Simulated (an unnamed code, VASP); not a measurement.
# One calculation of Ga2O3, two programs

INCAR

```
PREC     = Accurate       # precision mode
ENCUT    = 910            # plane-wave cutoff, eV
EDIFF    = 1E-6           # SCF threshold, eV
ISMEAR   = 0              # smearing method
SIGMA    = 0.05           # smearing width, eV
LREAL    = False          # projectors in reciprocal space
LASPH    = True           # aspherical terms in the spheres
NELM     = 120            # most SCF steps
ALGO     = Normal         # electronic algorithm
ISIF     = 2              # what is computed and relaxed
LWAVE    = False          # write WAVECAR
LCHARG   = False          # write CHGCAR
GGA      = PE             # functional
NBANDS   = 55             # bands
GGA_COMPAT= False
```

File KPOINTS:

```
regular mesh
0
Gamma
  6 6 6
```

File POSCAR:

```
Ga2O3
1.0
    2.5287245564      1.4940175674      4.5519849112
   -2.5287245564      1.4940175674      4.5519849112
    0.0000000000     -2.8858618425      4.5191358157
Ga O
4 6
Direct
    0.3558687539      0.3558687539      0.3558687539
    0.1441312461      0.1441312461      0.1441312461
    0.6441312461      0.6441312461      0.6441312461
    0.8558687539      0.8558687539      0.8558687539
    0.5531733332      0.9468266668      0.2500000000
    0.2500000000      0.5531733332      0.9468266668
    0.9468266668      0.2500000000      0.5531733332
    0.4468266668      0.0531733332      0.7500000000
    0.7500000000      0.4468266668      0.0531733332
    0.0531733332      0.7500000000      0.4468266668
```

Input for the unnamed code:

```yaml
crystal:
  lattice:
    - [2.5287245564, 1.4940175674, 4.5519849112]
    - [-2.5287245564, 1.4940175674, 4.5519849112]
    - [0.0, -2.8858618425, 4.5191358157]
  atoms:
    - { symbol: Ga, position: [0.3558687539, 0.3558687539, 0.3558687539] }
    - { symbol: Ga, position: [0.1441312461, 0.1441312461, 0.1441312461] }
    - { symbol: Ga, position: [0.6441312461, 0.6441312461, 0.6441312461] }
    - { symbol: Ga, position: [0.8558687539, 0.8558687539, 0.8558687539] }
    - { symbol: O, position: [0.5531733332, 0.9468266668, 0.25] }
    - { symbol: O, position: [0.25, 0.5531733332, 0.9468266668] }
    - { symbol: O, position: [0.9468266668, 0.25, 0.5531733332] }
    - { symbol: O, position: [0.4468266668, 0.0531733332, 0.75] }
    - { symbol: O, position: [0.75, 0.4468266668, 0.0531733332] }
    - { symbol: O, position: [0.0531733332, 0.75, 0.4468266668] }
basis:
  ecutwfc: 420
kpoints:
  mp_grid: { grid: [6, 6, 6] }
hamiltonian:
  xc: pbe
scf:
  occupations: { method: gaussian, width: 0.05 }
output:
  forces: true
  stress: true
  eigenvalues: true
```

Change from the starting cell: strain +0.0150 x Voigt [0, 0, 0, 1, 0, 0], atoms carried along.

Alike in both runs: task single point; functional PBE; k mesh 6 × 6 × 6; occupations gaussian, width 0.05 eV; no spin polarisation.

|  | VASP | unnamed code |
| --- | --- | --- |
| version | VASP 6.6.1 | unnamed code |
| potentials or method | VASP PAW PBE potentials, release 64 (Ga_d, O_h) | scalar-relativistic, plane waves, PAW |
| plane-wave cutoff (eV) | 910 | 420 |
| valence electrons in the cell | 88 | 88 |

```tsv
	VASP	unnamed code	unnamed code less VASP
gap on the k mesh at the Fermi level (eV)	2.39	2.39	+0.006
least direct gap on the mesh (eV)	2.62	2.63	+0.005
rms of the force components (eV/Å)	0.043	0.043	+0.0004
```

Atom by atom the forces differ by 0.006 eV/Å (rms over components).

Noted on VASP's run: the cutoff is under 1.25 times that of the potentials, so the pressure is a little rough.

Time and hardware:

|  | unnamed code | VASP |
| --- | --- | --- |
| wall time | 21 s | not given |
| run on | 2 threads | 1 core |
| processor | Intel Xeon at 2.5 GHz (Skylake/Cascade Lake) | AMD EPYC 7R43 (Zen 3) |
| launch command | `dft run input.yaml --threads 2 --pin off --max-ram 5120MiB --backend cpu --events-out ev --progress --plain --runs-dir out` | `mpirun -np 1 vasp_std > vasp.out` |

Each run was timed once on a shared host, so it is rough. A time includes anything else that the run computed. The unnamed code was a development build.
